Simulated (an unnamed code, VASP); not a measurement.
**Two plane-wave programs on WC**

```
W C
1.0
     3.57404    0.00000    0.00000
    -1.78702    3.09521    0.00000
     0.00000    0.00000    8.78712
W C
4 4
Direct
  0.66667 0.33333 0.98114
  0.00000 0.00000 0.21396
  0.33333 0.66667 0.48114
  0.00000 0.00000 0.71396
  0.66667 0.33333 0.21666
  0.00000 0.00000 0.46138
  0.33333 0.66667 0.71666
  0.00000 0.00000 0.96138
```

Alike in both runs: task relaxation of cell and atoms; functional PBE; k mesh 12 × 12 × 4; occupations gaussian, width 0.1 eV; no spin polarisation.

|  | VASP | unnamed code |
| --- | --- | --- |
| version | VASP 6.6.1 | unnamed code |
| potentials or method | VASP PAW PBE potentials, release 64 (W_sv, C) | scalar-relativistic, plane waves, PAW |
| plane-wave cutoff (eV) | 600 | 420 |
| valence electrons in the cell | 72 | 72 |

|  | VASP | unnamed code | unnamed code less VASP |
| --- | --- | --- | --- |
| gap on the k mesh at the Fermi level, each at its own relaxed structure (eV) | none | none | - |
| relaxed volume (Å³/atom) | 12.17 | 12.14 | -0.029 |
| relaxed length of the cell vector where the two differ most in proportion (Å) | 3.582 | 3.578 | -0.0037 |

A gap of «none» marks a metal or a gap that the smearing closes.

Neither program's run includes spin-orbit coupling.

Run times:

|  | VASP | unnamed code |
| --- | --- | --- |
| wall time | not given | 85 s |
| run on | 1 core | 1 thread |
| processor | Intel Xeon 8259CL | Intel Xeon Platinum 8488C (Sapphire Rapids) |
| launch command | `mpirun -np 1 vasp_std > vasp.out` | `dft run input.yaml --threads 1 --pin off --max-ram 2560MiB --backend cpu --events-out ev --progress --plain --runs-dir out` |

Each run was timed once on a host shared with other jobs, which can slow it. The unnamed code's time covers its whole relaxation, of 6 steps. The unnamed code was a development build.
